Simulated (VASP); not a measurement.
# Be16C (a cell with a defect): single point with LDA

The system is Be16C (a cell with a defect).

```
Be C
1.0
    -2.29000   -3.96640    0.00000
     3.43500   -1.98320    0.00000
     0.00000    0.00000    7.17686
Be C
16 1
Direct
  0.73101 0.51105 0.00735
  0.50070 0.33656 0.25594
  0.74379 0.49469 0.49295
  0.49973 0.30113 0.74155
  0.50014 0.03210 0.00800
  0.25743 0.83955 0.25668
  0.50079 0.99781 0.49356
  0.26934 0.82242 0.74193
  0.26978 0.51116 0.00743
  0.00081 0.33515 0.25634
  0.25739 0.49482 0.49306
  0.99934 0.34565 0.72965
  0.00020 0.98847 0.02057
  0.74397 0.83958 0.25679
  0.00085 0.99939 0.49349
  0.72970 0.82217 0.74208
  0.00011 0.66768 0.87478
```

* Program: VASP 6.6.1
* Task: single point
* Functional: LDA
* Potentials or basis: VASP PAW LDA potentials, release 64 (Be, C)
* Cutoff: 520 eV
* k mesh: 5 × 6 × 4
* Occupations: gaussian, width 0.1 eV
* Spin: no spin polarisation

| Property | Result |
| --- | --- |
| Pressure | 3.6 GPa |
| Largest force | 0.031 eV/Å |
| Band gap on the k mesh | zero (bands 18 and 19 overlap by 1.09 eV) |

Forces on the atoms (eV/Å):
```
Be   0.004  0.001  0.012
Be   0.001  0.001 -0.004
Be   0.005  0.008 -0.010
Be   0.009 -0.007 -0.004
Be  -0.001 -0.003  0.002
Be  -0.006  0.002  0.010
Be  -0.003  0.013  0.006
Be  -0.001 -0.016 -0.006
Be   0.017  0.004 -0.005
Be  -0.006  0.010 -0.006
Be  -0.001  0.006 -0.011
Be  -0.021 -0.009 -0.003
Be   0.017 -0.017  0.001
Be  -0.002  0.012  0.007
Be   0.007  0.006  0.001
Be  -0.019 -0.024  0.005
C    0.002  0.014  0.005
```

Stress tensor (GPa, compression positive):
```
-0.65  1.64  2.84
 1.64  1.30 -1.65
 2.84 -1.65 10.21
```

Levels at points of the mesh, in eV from the Fermi level:
| k point | band 15 | band 16 | band 17 | band 18 | band 19 | band 20 | band 21 | band 22 |
| --- | --- | --- | --- | --- | --- | --- | --- | --- |
| (0.00, 0.00, 0.00) | -2.25 | -1.24 | -1.01 | 0.02 | 0.49 | 0.68 | 1.62 | 1.67 |
| (0.00, 0.50, 0.00) | -3.22 | -2.60 | -1.90 | -1.05 | 0.46 | 0.47 | 0.98 | 1.25 |
| (0.00, 0.00, 0.50) | -2.30 | -1.85 | -0.91 | 0.02 | 0.25 | 0.76 | 1.84 | 1.99 |
| (0.00, 0.50, 0.50) | -3.48 | -3.32 | -1.65 | -0.69 | 0.99 | 1.05 | 2.17 | 2.52 |

It took 2.6 min on 1 thread of Intel(R) Xeon(R) 6975P-C (Granite Rapids) (shared host), peak memory 0.29 GiB.
